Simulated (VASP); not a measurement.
# As in VASP: single point with PBE+D4

Aim: the single point of As with PBE+D4.

Program: VASP 6.6.1. These are calculated values, not measurements. Logs are shortened: lines on timing, memory, paths and dates and some standing lists are left out, and cuts for length are marked.

### 1 The cell of the first run

The cell holds a slab with vacuum, 2 atoms: a = 3.595 Å, b = 3.595 Å, c = 22.480 Å, α = 90.00°, β = 90.00°, γ = 120.00°.

### 2 Single point, PBE+D4

Input file INCAR:

```
SYSTEM = As
PREC = Accurate
ENCUT = 400
EDIFF = 1E-6
ISMEAR = 0
SIGMA = 0.04
LREAL = .FALSE.
LASPH = .TRUE.
NELM = 120
ALGO = Normal
ISIF = 2
LWAVE = .FALSE.
LCHARG = .TRUE.
LDIPOL = .TRUE.
IDIPOL = 3
DIPOL = 0.5 0.5 0.633
GGA = PE
IVDW = 13
LELF = .TRUE.
LVHAR = .TRUE.
LVACPOTAV = .TRUE.
NBANDS = 12
GGA_COMPAT = .FALSE.
NELMDL = -8
```

Input file KPOINTS:

```
regular mesh
0
G
  12 12 1
  0 0 0
```

Input file POSCAR:

```
As
1.0
    3.5953302845      0.0000000000      0.0000000000
   -1.7976651423      3.1136473614      0.0000000000
    0.0000000000      0.0000000000     22.4800000000
As
2
Direct
    0.0000000000      0.0000000000      0.6020623258
    0.3333333333      0.6666666667      0.6638078680
```

Potentials or basis: VASP PAW PBE potentials, release 64 (As).

Started as:

```console
$ cat potpaw_PBE.64/As/POTCAR > POTCAR
$ mpirun -np 1 vasp_std > vasp.out
```

OUTCAR:

```text
SYSTEM = As
   PREC = Accurate
   ENCUT = 400
   EDIFF = 1E-6
   ISMEAR = 0
   LREAL = .FALSE.
   LASPH = .TRUE.
   NELM = 120
   ISIF = 2
   GGA = PE
   IVDW = 13
   NELMDL = -8

 ion  position               nearest neighbor table
   1  0.000  0.000  0.602-   2 2.50   2 2.50   2 2.50
   2  0.333  0.667  0.664-   1 2.50   1 2.50   1 2.50

  LATTYP: Found a hexagonal cell.
 ALAT       =     3.5953302845
 C/A-ratio  =     6.2525549035

  Lattice vectors:

 A1 = (   3.5953302845,   0.0000000000,   0.0000000000)
 A2 = (  -1.7976651423,   3.1136473614,   0.0000000000)
 A3 = (   0.0000000000,   0.0000000000,  22.4800000000)

Analysis of symmetry for initial positions (statically):
=====================================================================
 Subroutine PRICEL returns:
 Original cell was already a primitive cell.

 Routine SETGRP: Setting up the symmetry group for a
 hexagonal supercell.

 Subroutine GETGRP returns: Found 12 space group operations
 (whereof  6 operations were pure point group operations)
 out of a pool of 24 trial point group operations.

The static configuration has the point symmetry C_3v.
 The point group associated with its full space group is D_3d.

Analysis of symmetry for dynamics (positions and initial velocities):
=====================================================================
 Subroutine PRICEL returns:
 Original cell was already a primitive cell.

 Routine SETGRP: Setting up the symmetry group for a
 hexagonal supercell.

 Subroutine GETGRP returns: Found 12 space group operations
 (whereof  6 operations were pure point group operations)
 out of a pool of 24 trial point group operations.

The dynamic configuration has the point symmetry C_3v.
 The point group associated with its full space group is D_3d.

 Subroutine INISYM returns: Found 12 space group operations
 (whereof  6 operations are pure point group operations),
 and found     1 'primitive' translations

----------------------------------------------------------------------------------------

                                     Primitive cell

  volume of cell :     251.6544

  direct lattice vectors                    reciprocal lattice vectors
     3.595330285  0.000000000  0.000000000     0.278138563  0.160583374  0.000000000
    -1.797665142  3.113647361  0.000000000     0.000000000  0.321166749  0.000000000
     0.000000000  0.000000000 22.480000000     0.000000000  0.000000000  0.044483986

  length of vectors
     3.595330285  3.595330285 22.480000000     0.321166749  0.321166749  0.044483986

  position of ions in fractional coordinates (direct lattice)
     0.000000000  0.000000000  0.602062326
     0.333333333  0.666666667  0.663807868

  ion indices of the primitive-cell ions
   primitive index   ion index
                 1           1
                 2           2

----------------------------------------------------------------------------------------

 KPOINTS: regular mesh

Automatic generation of k-mesh.
 Grid dimensions read from file:
 generate k-points for:   12   12    1

 Generating k-lattice:

  Cartesian coordinates                     Fractional coordinates (reciprocal lattice)
     0.023178214  0.013381948  0.000000000     0.083333333  0.000000000  0.000000000
     0.000000000  0.026763896  0.000000000     0.000000000  0.083333333  0.000000000
     0.000000000  0.000000000  0.044483986     0.000000000  0.000000000  1.000000000

  Length of vectors
     0.026763896  0.026763896  0.044483986

  Shift w.r.t. Gamma in fractional coordinates (k-lattice)
     0.000000000  0.000000000  0.000000000

 Subroutine IBZKPT returns following result:
 ===========================================

 Found     19 irreducible k-points:

 Following reciprocal coordinates:
            Coordinates               Weight
  0.000000  0.000000  0.000000      1.000000
  0.083333 -0.000000  0.000000      6.000000
  0.166667  0.000000  0.000000      6.000000
  0.250000  0.000000  0.000000      6.000000
  0.333333  0.000000  0.000000      6.000000
  0.416667 -0.000000  0.000000      6.000000
[... 11 lines left out ...]
  0.333333  0.250000  0.000000     12.000000
  0.333333  0.333333  0.000000      2.000000
   k-points           NKPTS =     19   k-points in BZ     NKDIM =     19   number of bands    NBANDS=     12
   number of dos      NEDOS =    301   number of ions     NIONS =      2
   total plane-waves  NPLWV =  86400
   dimension x,y,z NGX =    24 NGY =   24 NGZ =  150
   dimension x,y,z NGXF=    48 NGYF=   48 NGZF=  300
   ions per type =               2
   NGX,Y,Z   is equivalent  to a cutoff of  11.10, 11.10, 11.09 a.u.
   NGXF,Y,Z  is equivalent  to a cutoff of  22.19, 22.19, 22.19 a.u.
 SYSTEM =  As
   PREC   = accura    normal or accurate (medium, high low for compatibility)
   ISTART =      0    job   : 0-new  1-cont  2-samecut
   ICHARG =      2    charge: 1-file 2-atom 10-const
   ISPIN  =      1    spin polarized calculation?
   LNONCOLLINEAR =      F non collinear calculations
   LSORBIT =      F    spin-orbit coupling
   LASPH  =      T    aspherical Exc in radial PAW
   ENCUT  =  400.0 eV  29.40 Ry    5.42 a.u.   5.86  5.86 36.66*2*pi/ulx,y,z
   NELM   =    120;   NELMIN=  2; NELMDL= -8     # of ELM steps
   EDIFF  = 0.1E-05   stopping-criterion for ELM
   LREAL  =      F    real-space projection
   EDIFFG = 0.1E-04   stopping-criterion for IOM
   NSW    =      0    number of steps for IOM
   IBRION =     -1    ionic relax: 0-MD 1-quasi-New 2-CG
   NFREE  =      0    steps in history (QN), initial steepest desc. (CG)
   ISIF   =      2    stress and relaxation
   ISYM   =      2    0-nonsym 1-usesym 2-fastsym
   POTIM  = 0.5000    time-step for ionic-motion
   TEBEG  =    0.0;   TEEND  =   0.0 temperature during run
   PSTRESS=    0.0 pullay stress
   NELECT =      10.0000    total number of electrons
   NUPDOWN=      -1.0000    fix difference up-down
   EMIN   =  10.00;   EMAX   =-10.00  energy-range for DOS
   EFERMI =   0.00;   METHOD = LEGACY
   ISMEAR =     0;   SIGMA  =   0.04  broadening in eV -4-tet -1-fermi 0-gaus
   EFERMI_NEDOS =   21; number of points for ismear=-14 and -15
   IALGO  =     38    algorithm
   IMIX   =      4    mixing-type and parameters
     AMIX     =   0.40;   BMIX     =  1.00
     AMIX_MAG =   1.60;   BMIX_MAG =  1.00
  volume/ion in A,a.u.               =     125.83       849.12
  Fermi-wavevector in a.u.,A,eV,Ry     =   0.558650  1.055696  4.246243  0.312090
  Thomas-Fermi vector in A             =   1.593764
   LORBIT       =      0    0 simple, 1 ext, 2 COOP (PROOUT), +10 PAW based schemes
   GGA     = PE    functional components
   LHFCALC =     F    Hartree Fock is set to
   AEXX    =    0.0000 exact exchange contribution
   IVDW    =    13    specifies the selected vdW correction
   LEPSILON=     F    determine dielectric tensor
   LRPA    =     F    only Hartree local field effects (RPA)
 non-spin polarized calculation
 Gauss-broadening in eV      SIGMA  =   0.04
  energy-cutoff  :      400.00
  volume of cell :      251.65
 maximum number of plane-waves:      4600
 NGX is ok and might be reduce to    24

 number of electron      10.0000000 magnetization

 dipolmoment           0.000000      0.000000     -0.000000 electrons x Angstroem

 number of electron       9.9999997 magnetization

 dipolmoment           0.000000      0.000000      0.000002 electrons x Angstroem

 Free energy of the ion-electron system (eV)
  ---------------------------------------------------
  ext. energy  EPLUGINS =         0.00000000
  ---------------------------------------------------
  free energy    TOTEN  =        -9.33188221 eV

  energy without entropy =       -9.33188221  energy(sigma->0) =       -9.33188221

 E-fermi :  -3.4679     XC(G=0):  -2.3346

 val. band max:       -3.7047102321   @ k =   0.0000   0.0000   0.0000
 cond. band min:      -2.0719135028   @ k =   0.3333   0.0000   0.0000
 fundamental gap:      1.6327967293
 Fermi energy:        -3.4678791510

 k-point     1 :       0.0000    0.0000    0.0000
  band No.  band energies     occupation
      1     -17.2302      2.00000
      2     -10.8466      2.00000
      3      -4.2346      2.00000
      4      -3.7047      2.00000
      5      -3.7047      2.00000
      6      -1.7267      0.00000
      7      -0.1743      0.00000
      8      -0.1743      0.00000
      9       1.1633      0.00000
     10       1.3977      0.00000
     11       1.9954      0.00000
     12       2.4289      0.00000

 k-point     2 :       0.0833   -0.0000    0.0000
  band No.  band energies     occupation
      1     -17.1373      2.00000
      2     -10.8333      2.00000
      3      -4.6030      2.00000
      4      -4.1893      2.00000
      5      -3.9131      2.00000
      6      -1.1040      0.00000
      7      -0.2809      0.00000
      8       0.0405      0.00000
      9       1.2952      0.00000
     10       1.5085      0.00000
     11       2.1022      0.00000
     12       2.5400      0.00000

 k-point     3 :       0.1667    0.0000    0.0000
  band No.  band energies     occupation
      1     -16.8613      2.00000
      2     -10.8420      2.00000
      3      -5.9310      2.00000
      4      -4.3748      2.00000
      5      -4.0916      2.00000
      6      -1.4233      0.00000
      7       0.4169      0.00000
      8       0.4638      0.00000
      9       1.6280      0.00000
     10       1.8493      0.00000
     11       2.4136      0.00000
     12       2.8564      0.00000
[... 211 lines left out ...]
 k-point    18 :       0.3333    0.2500    0.0000
  band No.  band energies     occupation
      1     -14.2874      2.00000
      2     -13.0540      2.00000
      3      -7.8678      2.00000
      4      -6.1529      2.00000
      5      -5.2343      2.00000
      6      -1.4265      0.00000
      7       0.4353      0.00000
      8       1.0166      0.00000
      9       4.0530      0.00000
     10       4.6786      0.00000
     11       4.8940      0.00000
     12       5.3674      0.00000

 k-point    19 :       0.3333    0.3333    0.0000
  band No.  band energies     occupation
      1     -13.6550      2.00000
      2     -13.6550      2.00000
      3      -8.1013      2.00000
      4      -5.6739      2.00000
      5      -5.6739      2.00000
      6      -1.6728      0.00000
      7       0.9180      0.00000
      8       0.9180      0.00000
      9       4.4015      0.00000
     10       5.2404      0.00000
     11       5.2404      0.00000
     12       6.0211      0.00000

------------------------ aborting loop because EDIFF is reached ----------------------------------------

  DFT-D4 for vdW energy calculation

  Edisp (eV):   -0.48732

  FORCE on cell =-STRESS in cart. coord.  units (eV):
  Direction    XX          YY          ZZ          XY          YZ          ZX
  --------------------------------------------------------------------------------------
  -------------------------------------------------------------------------------------
  Total      -0.27566    -0.27566     0.16102     0.00000    -0.00000     0.00000
  in kB      -1.75501    -1.75501     1.02512     0.00000    -0.00000     0.00000
  external pressure =       -0.83 kB  Pullay stress =        0.00 kB

 VOLUME and BASIS-vectors are now :
 -----------------------------------------------------------------------------
  energy-cutoff  :      400.00
  volume of cell :      251.65
      direct lattice vectors                 reciprocal lattice vectors
     3.595330285  0.000000000  0.000000000     0.278138563  0.160583374  0.000000000
    -1.797665142  3.113647361  0.000000000     0.000000000  0.321166749  0.000000000
     0.000000000  0.000000000 22.480000000     0.000000000  0.000000000  0.044483986

 POSITION                                       TOTAL-FORCE (eV/Angst)
 -----------------------------------------------------------------------------------
      0.00000      0.00000     13.53436         0.000000     -0.000000     -0.114674
     -0.00000      2.07576     14.92240        -0.000000      0.000000      0.114674
 -----------------------------------------------------------------------------------
    total drift:                                0.000000     -0.000000      0.000014

  FREE ENERGIE OF THE ION-ELECTRON SYSTEM (eV)
  ---------------------------------------------------
  free  energy   TOTEN  =        -9.8192064830 eV

  energy  without entropy=       -9.8192064830  energy(sigma->0) =       -9.81920648

 vacuum level on the upper side and lower side of the slab         1.683         1.683
```

Run time: 47 s. Hardware: 1 thread of Intel Xeon (Emerald Rapids), shared host; peak memory 0.27 GiB.

Results:

```
Free energy                : -9.8192 eV
Largest force              : 0.115 eV/Å
Band gap on the k mesh     : 1.63 eV (least direct gap 1.98 eV)
Dispersion energy per atom : -0.244 eV
```

Forces in eV/Å, atoms in the order of the input:
```
As   0.000  0.000 -0.115
As   0.000  0.000  0.115
```
